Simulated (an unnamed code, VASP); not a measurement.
# MgO: VASP beside the unnamed code

POSCAR

```
MgO
1.0
    2.6333178552      0.0000000000      0.0000000000
    0.0000000000      2.6333178552      0.0000000000
    0.0000000000      0.0000000000      2.6233491285
Mg O
1 1
Direct
    0.0000000000      0.0000000000      0.0000000000
    0.5000000000      0.5000000000      0.5000000000
```

File INCAR.step1:

```
PREC = Accurate ; ENCUT = 520
EDIFF = 1E-5 ; ISMEAR = 0
SIGMA = 0.01 ; LREAL = F
LASPH = T ; NELM = 80
ALGO = Normal ; ISIF = 2
LWAVE = T ; LCHARG = F
NBANDS = 11 ; GGA = PE
```

The input INCAR.step2:

```
PREC = Accurate ; ENCUT = 520
EDIFF = 1E-7 ; ISMEAR = 0
SIGMA = 0.01 ; LREAL = F
LASPH = T ; NELM = 80
ALGO = Normal ; ISIF = 2
LWAVE = F ; LCHARG = F
GGA = PE ; LHFCALC = T
HFSCREEN = 0.2079 ; PRECFOCK = Normal
NBANDS = 11 ; ISTART = 1
```

The input KPOINTS:

```
regular mesh
0
Gamma
  6 6 6
```

Input for the unnamed code:

```yaml
crystal:
  lattice:
    - [2.6333178552, 0.0, 0.0]
    - [0.0, 2.6333178552, 0.0]
    - [0.0, 0.0, 2.6233491285]
  atoms:
    - { symbol: Mg, position: [0.0, 0.0, 0.0] }
    - { symbol: O, position: [0.5, 0.5, 0.5] }
kpoints:
  mp_grid: { grid: [6, 6, 6] }
  band_path:
    path: [[0.0, 0.0, 0.0], [0.0, 0.5, 0.0], [0.5, 0.5, 0.0], [0.5, 0.5, 0.5]]
    npoints: 1
hamiltonian:
  xc: hse06
scf:
  occupations: { method: fixed }
  n_extra_bands: 4
output:
  forces: true
  stress: true
  eigenvalues: true
  write_density: true
  write_potential: true
  elf: true
  volumetric_format: npy
```

Change from the starting cell: biaxial_xy strain +0.4%.

Alike in both runs: task single point; functional HSE06; k mesh 6 × 6 × 6; no spin polarisation.

|  | VASP | unnamed code |
| --- | --- | --- |
| version | VASP 6.6.1 | unnamed code |
| potentials or method | VASP PAW PBE potentials, release 64 (Mg, O) | plane waves, PAW |
| plane-wave cutoff (eV) | 520 | 420 |
| occupations | gaussian, width 0.01 eV | fixed |
| valence electrons in the cell | 8 | 16 |

```csv
,VASP,unnamed code,unnamed code less VASP
gap on the k mesh at the Fermi level (eV),4.03,4.09,+0.060
pressure (GPa),-2.4,-1.9,+0.42
"traceless stress, the component that is largest in VASP (GPa)",1.73,1.73,-0.003
```

VASP's potentials hold 8 valence electrons a cell and the unnamed code's 16, so a difference there can come from the potentials and not from the codes. The unnamed code's warnings: stress exchange threshold loose, stress scf threshold loose.

Cost of the runs:

|  | VASP | unnamed code |
| --- | --- | --- |
| wall time | not given | 7 s |
| run on | 1 core | 4 threads |
| processor | Intel Xeon 6975P-C (Granite Rapids) | Arm Neoverse V1 |
| launch command | `mpirun -np 1 vasp_std > vasp.out` | `dft run input.yaml --threads 4 --pin off --max-ram 3686MiB --backend cpu --events-out ev --progress --plain --runs-dir out` |

Each time is that of a single run on a host shared with other jobs, which can slow it. A time includes anything else that the run computed. The unnamed code was a development build. These times show the scale of the cost.
